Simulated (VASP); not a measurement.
# N (P6_3/mmc) in VASP: single point with PBEsol

Aim: the single point of N with PBEsol.

All numbers are computed with VASP 6.6.1; they aren't measurements. Logs are shortened: lines on timing, memory, paths and dates and some standing lists are left out, and cuts for length are marked.

## Step 1: The cell of the first run

The structure is hexagonal, space group P6_3/mmc (No. 194). The conventional cell has a = 2.519 Å, b = 2.519 Å, c = 2.446 Å, α = 90.00°, β = 90.00°, γ = 120.00°. N (site symmetry -6m2) has 14 N at 1.90 to 2.52 Å within 2.6 Å.

## Step 2: Single point, PBEsol

Contents of INCAR:

```
PREC = Accurate ; ENCUT = 600
EDIFF = 1E-6 ; ISMEAR = -1
SIGMA = 0.05 ; LREAL = F
LASPH = T ; NELM = 120
ALGO = Normal ; ISIF = 2
LWAVE = F ; LCHARG = T
GGA = PS ; LELF = T
LVHAR = T ; NBANDS = 54
GGA_COMPAT = F
```

Contents of KPOINTS:

```
Automatic mesh
0
Gamma
  3 3 3
```

Contents of POSCAR:

```
N
1.0
    5.0389400000      0.0000000000      0.0000000000
   -2.5194700000      4.3638500481      0.0000000000
    0.0000000000      0.0000000000      4.8920000000
N
16
Direct
    0.3333333333      0.1666666667      0.1250000000
    0.1666666667      0.3333333333      0.3750000000
    0.3333333333      0.1666666667      0.6250000000
    0.1666666667      0.3333333333      0.8750000000
    0.3333333333      0.6666666667      0.1250000000
    0.1666666667      0.8333333333      0.3750000000
    0.3333333333      0.6666666667      0.6250000000
    0.1666666667      0.8333333333      0.8750000000
    0.8333333333      0.1666666667      0.1250000000
    0.6666666667      0.3333333333      0.3750000000
    0.8333333333      0.1666666667      0.6250000000
    0.6666666667      0.3333333333      0.8750000000
    0.8333333333      0.6666666667      0.1250000000
    0.6666666667      0.8333333333      0.3750000000
    0.8333333333      0.6666666667      0.6250000000
    0.6666666667      0.8333333333      0.8750000000
```

Potentials or basis: VASP PAW PBE potentials, release 64 (N).

Command:

```console
$ cat potpaw_PBE.64/N/POTCAR > POTCAR
$ mpirun -np 1 vasp_std > vasp.out
```

OUTCAR:

```text
PREC = Accurate
   ENCUT = 600
   EDIFF = 1E-6
   ISMEAR = -1
   LREAL = F
   LASPH = T
   NELM = 120
   ISIF = 2
   GGA = PS

 ion  position               nearest neighbor table
   1  0.333  0.167  0.125-
   2  0.167  0.333  0.375-
   3  0.333  0.167  0.625-
   4  0.167  0.333  0.875-
   5  0.333  0.667  0.125-
   6  0.167  0.833  0.375-
[... 8 lines left out ...]
  15  0.833  0.667  0.625-
  16  0.667  0.833  0.875-

  LATTYP: Found a hexagonal cell.
 ALAT       =     5.0389400000
 C/A-ratio  =     0.9708391050

  Lattice vectors:

 A1 = (   5.0389400000,   0.0000000000,   0.0000000000)
 A2 = (  -2.5194700000,   4.3638500481,   0.0000000000)
 A3 = (   0.0000000000,   0.0000000000,   4.8920000000)

Analysis of symmetry for initial positions (statically):
=====================================================================
 Subroutine PRICEL returns following result:

  LATTYP: Found a hexagonal cell.
 ALAT       =     2.5194700000
 C/A-ratio  =     0.9708391050

  Lattice vectors:

 A1 = (   2.5194700000,   0.0000000000,   0.0000000000)
 A2 = (  -1.2597350000,   2.1819250240,   0.0000000000)
 A3 = (   0.0000000000,   0.0000000000,   2.4460000000)

   8 primitive cells build up your supercell.

 Routine SETGRP: Setting up the symmetry group for a
 hexagonal supercell.

 Subroutine GETGRP returns: Found 24 space group operations
 (whereof 12 operations were pure point group operations)
 out of a pool of 24 trial point group operations.

The static configuration has the point symmetry D_3d.
 The point group associated with its full space group is D_6h.

Analysis of symmetry for dynamics (positions and initial velocities):
=====================================================================
 Subroutine PRICEL returns following result:

  LATTYP: Found a hexagonal cell.
 ALAT       =     2.5194700000
 C/A-ratio  =     0.9708391050

  Lattice vectors:

 A1 = (   2.5194700000,   0.0000000000,   0.0000000000)
 A2 = (  -1.2597350000,   2.1819250240,   0.0000000000)
 A3 = (   0.0000000000,   0.0000000000,   2.4460000000)

   8 primitive cells build up your supercell.

 Routine SETGRP: Setting up the symmetry group for a
 hexagonal supercell.

 Subroutine GETGRP returns: Found 24 space group operations
 (whereof 12 operations were pure point group operations)
 out of a pool of 24 trial point group operations.

The dynamic configuration has the point symmetry D_3d.
 The point group associated with its full space group is D_6h.

 Subroutine INISYM returns: Found 24 space group operations
 (whereof 12 operations are pure point group operations),
 and found     8 'primitive' translations

----------------------------------------------------------------------------------------

                                     Primitive cell

  volume of cell :      13.4464

  direct lattice vectors                    reciprocal lattice vectors
     2.519470000  0.000000000  0.000000000     0.396908874  0.229155445  0.000000000
    -1.259735000  2.181925024  0.000000000     0.000000000  0.458310890  0.000000000
     0.000000000  0.000000000  2.446000000     0.000000000  0.000000000  0.408830744

  length of vectors
     2.519470000  2.519470000  2.446000000     0.458310890  0.458310890  0.408830744

  position of ions in fractional coordinates (direct lattice)
     0.666666667  0.333333333  0.250000000
     0.333333333  0.666666667  0.750000000

  ion indices of the primitive-cell ions
   primitive index   ion index
                 1           1
                 2           2

----------------------------------------------------------------------------------------

 KPOINTS: Automatic mesh

Automatic generation of k-mesh.
 Grid dimensions read from file:
 generate k-points for:    3    3    3

 Generating k-lattice:

  Cartesian coordinates                     Fractional coordinates (reciprocal lattice)
     0.066151479  0.038192574  0.000000000     0.333333333  0.000000000  0.000000000
     0.000000000  0.076385148  0.000000000     0.000000000  0.333333333  0.000000000
     0.000000000  0.000000000  0.068138457     0.000000000  0.000000000  0.333333333

  Length of vectors
     0.076385148  0.076385148  0.068138457

  Shift w.r.t. Gamma in fractional coordinates (k-lattice)
     0.000000000  0.000000000  0.000000000

 Subroutine IBZKPT returns following result:
 ===========================================

 Found      6 irreducible k-points:

 Following reciprocal coordinates:
            Coordinates               Weight
  0.000000  0.000000  0.000000      1.000000
  0.333333  0.000000  0.000000      6.000000
  0.333333  0.333333  0.000000      2.000000
  0.000000  0.000000  0.333333      2.000000
  0.333333  0.000000  0.333333     12.000000
  0.333333  0.333333  0.333333      4.000000
   k-points           NKPTS =      6   k-points in BZ     NKDIM =      6   number of bands    NBANDS=     54
   number of dos      NEDOS =    301   number of ions     NIONS =     16
   total plane-waves  NPLWV =  64000
   dimension x,y,z NGX =    40 NGY =   40 NGZ =   40
   dimension x,y,z NGXF=    80 NGYF=   80 NGZF=   80
   ions per type =              16
   NGX,Y,Z   is equivalent  to a cutoff of  13.20, 13.20, 13.59 a.u.
   NGXF,Y,Z  is equivalent  to a cutoff of  26.39, 26.39, 27.19 a.u.
 SYSTEM =  unknown system
   PREC   = accura    normal or accurate (medium, high low for compatibility)
   ISTART =      0    job   : 0-new  1-cont  2-samecut
   ICHARG =      2    charge: 1-file 2-atom 10-const
   ISPIN  =      1    spin polarized calculation?
   LNONCOLLINEAR =      F non collinear calculations
   LSORBIT =      F    spin-orbit coupling
   LASPH  =      T    aspherical Exc in radial PAW
   ENCUT  =  600.0 eV  44.10 Ry    6.64 a.u.  10.06 10.06  9.77*2*pi/ulx,y,z
   NELM   =    120;   NELMIN=  2; NELMDL= -5     # of ELM steps
   EDIFF  = 0.1E-05   stopping-criterion for ELM
   LREAL  =      F    real-space projection
   EDIFFG = 0.1E-04   stopping-criterion for IOM
   NSW    =      0    number of steps for IOM
   IBRION =     -1    ionic relax: 0-MD 1-quasi-New 2-CG
   NFREE  =      0    steps in history (QN), initial steepest desc. (CG)
   ISIF   =      2    stress and relaxation
   ISYM   =      2    0-nonsym 1-usesym 2-fastsym
   POTIM  = 0.5000    time-step for ionic-motion
   TEBEG  =    0.0;   TEEND  =   0.0 temperature during run
   PSTRESS=    0.0 pullay stress
   NELECT =      80.0000    total number of electrons
   NUPDOWN=      -1.0000    fix difference up-down
   EMIN   =  10.00;   EMAX   =-10.00  energy-range for DOS
   EFERMI =   0.00;   METHOD = LEGACY
   ISMEAR =    -1;   SIGMA  =   0.05  broadening in eV -4-tet -1-fermi 0-gaus
   EFERMI_NEDOS =   21; number of points for ismear=-14 and -15
   IALGO  =     38    algorithm
   IMIX   =      4    mixing-type and parameters
     AMIX     =   0.40;   BMIX     =  1.00
     AMIX_MAG =   1.60;   BMIX_MAG =  1.00
  volume/ion in A,a.u.               =       6.72        45.37
  Fermi-wavevector in a.u.,A,eV,Ry     =   1.483223  2.802884 29.932128  2.199949
  Thomas-Fermi vector in A             =   2.596911
   LORBIT       =      0    0 simple, 1 ext, 2 COOP (PROOUT), +10 PAW based schemes
   GGA     = PS    functional components
   LHFCALC =     F    Hartree Fock is set to
   AEXX    =    0.0000 exact exchange contribution
   IVDW    =     0    specifies the selected vdW correction
   LEPSILON=     F    determine dielectric tensor
   LRPA    =     F    only Hartree local field effects (RPA)
 non-spin polarized calculation
  energy-cutoff  :      600.00
  volume of cell :      107.57
 maximum number of plane-waves:      3596
   NGX = 21   NGY = 21   NGZ = 19

 number of electron      79.9999998 magnetization

 Free energy of the ion-electron system (eV)
  ---------------------------------------------------
  ext. energy  EPLUGINS =         0.00000000
  ---------------------------------------------------
  free energy    TOTEN  =       -83.82591858 eV

  energy without entropy =      -83.77245406  energy(sigma->0) =      -83.79918632

 E-fermi :   6.9333     XC(G=0): -13.2685

 val. band max:        6.9071304153   @ k =   0.3333   0.0000   0.3333
 cond. band min:       7.0988800466   @ k =   0.3333   0.3333   0.0000
 fundamental gap:      0.1917496313
 Fermi energy:         6.9332768755

 k-point     1 :       0.0000    0.0000    0.0000
  band No.  band energies     occupation
      1     -15.0900      2.00000
      2     -10.4351      2.00000
      3     -10.4351      2.00000
      4     -10.4351      2.00000
      5     -10.1339      2.00000
      6     -10.1339      2.00000
[... 44 lines left out ...]
     51       9.7421      0.00000
     52       9.7421      0.00000

 k-point     2 :       0.3333    0.0000    0.0000
  band No.  band energies     occupation
      1     -14.4213      2.00000
      2     -12.5023      2.00000
      3     -10.7737      2.00000
      4     -10.7737      2.00000
      5      -9.5146      2.00000
      6      -9.5146      2.00000
[... 44 lines left out ...]
     51      10.2850      0.00000
     52      10.6071      0.00000

 k-point     3 :       0.3333    0.3333    0.0000
  band No.  band energies     occupation
      1     -13.1197      2.00000
      2     -13.1197      2.00000
      3     -13.1197      2.00000
      4      -8.4868      2.00000
      5      -8.4868      2.00000
      6      -8.3380      2.00000
[... 44 lines left out ...]
     51      10.8908      0.00000
     52      10.9044      0.00000

 k-point     4 :       0.0000    0.0000    0.3333
  band No.  band energies     occupation
      1     -14.5266      2.00000
      2     -12.8544      2.00000
      3      -9.9211      2.00000
      4      -9.9211      2.00000
      5      -9.9211      2.00000
      6      -8.4274      2.00000
[... 44 lines left out ...]
     51       9.2592      0.00000
     52       9.6385      0.00000

 k-point     5 :       0.3333    0.0000    0.3333
  band No.  band energies     occupation
      1     -13.8620      2.00000
      2     -12.2034      2.00000
      3     -11.9579      2.00000
      4     -10.3525      2.00000
      5     -10.2496      2.00000
      6     -10.2496      2.00000
[... 44 lines left out ...]
     51      10.2759      0.00000
     52      10.4719      0.00000

 k-point     6 :       0.3333    0.3333    0.3333
  band No.  band energies     occupation
      1     -12.5696      2.00000
      2     -12.5696      2.00000
      3     -12.5696      2.00000
      4     -10.9439      2.00000
      5     -10.9439      2.00000
      6     -10.9439      2.00000
[... 44 lines left out ...]
     51      10.3412      0.00000
     52      10.5417      0.00000
 [bands above 52 left out]

------------------------ aborting loop because EDIFF is reached ----------------------------------------

  FORCE on cell =-STRESS in cart. coord.  units (eV):
  Direction    XX          YY          ZZ          XY          YZ          ZX
  --------------------------------------------------------------------------------------
  -------------------------------------------------------------------------------------
  Total        2.8412321      2.8412321     -2.6079051     -0.0000000      0.0000000      0.0000000
  in kB       42.3176789     42.3176789    -38.8424760     -0.0000000      0.0000000      0.0000000
  external PRESSURE =      15.2642940 kB  Pullay stress =       0.0000000 kB

 VOLUME and BASIS-vectors are now :
 -----------------------------------------------------------------------------
  energy-cutoff  :      600.00
  volume of cell :      107.57
      direct lattice vectors                 reciprocal lattice vectors
     5.038940000  0.000000000  0.000000000     0.198454437  0.114577723  0.000000000
    -2.519470000  4.363850048  0.000000000     0.000000000  0.229155445  0.000000000
     0.000000000  0.000000000  4.892000000     0.000000000  0.000000000  0.204415372

 POSITION                                       TOTAL-FORCE (eV/Angst)
 -----------------------------------------------------------------------------------
      1.25973      0.72731      0.61150         0.000000     -0.000000     -0.000000
      0.00000      1.45462      1.83450        -0.000000      0.000000      0.000000
      1.25973      0.72731      3.05750         0.000000     -0.000000      0.000000
      0.00000      1.45462      4.28050        -0.000000      0.000000      0.000000
     -0.00000      2.90923      0.61150         0.000000     -0.000000     -0.000000
     -1.25973      3.63654      1.83450        -0.000000      0.000000     -0.000000
[... 8 lines left out ...]
      2.51947      2.90923      3.05750         0.000000     -0.000000      0.000000
      1.25974      3.63654      4.28050        -0.000000      0.000000     -0.000000
 -----------------------------------------------------------------------------------
    total drift:                               -0.000001      0.000000      0.000000

  FREE ENERGIE OF THE ION-ELECTRON SYSTEM (eV)
  ---------------------------------------------------
  free  energy   TOTEN  =       -83.8259185791 eV

  energy  without entropy=      -83.7724540645  energy(sigma->0) =      -83.79918632
```

It took 63 s on 1 thread of Intel Xeon Platinum 8375C at 2.90GHz (Ice Lake), shared host; peak memory 0.23 GiB.

What came out:

```yaml
Free_energy: -83.8259 eV
Pressure: 1.5 GPa
Band_gap_on_the_k_mesh: zero (bands 40 and 41 overlap by 1.94 eV)
```

Caveat: the k points lie up to 0.48 Å⁻¹ apart, too coarse for converged energies and pressures of a metal; the PAW data sets were made with another functional, which shifts forces and pressure a little.

The gap in the log of VASP goes by the Fermi energy; the results here count the filled bands.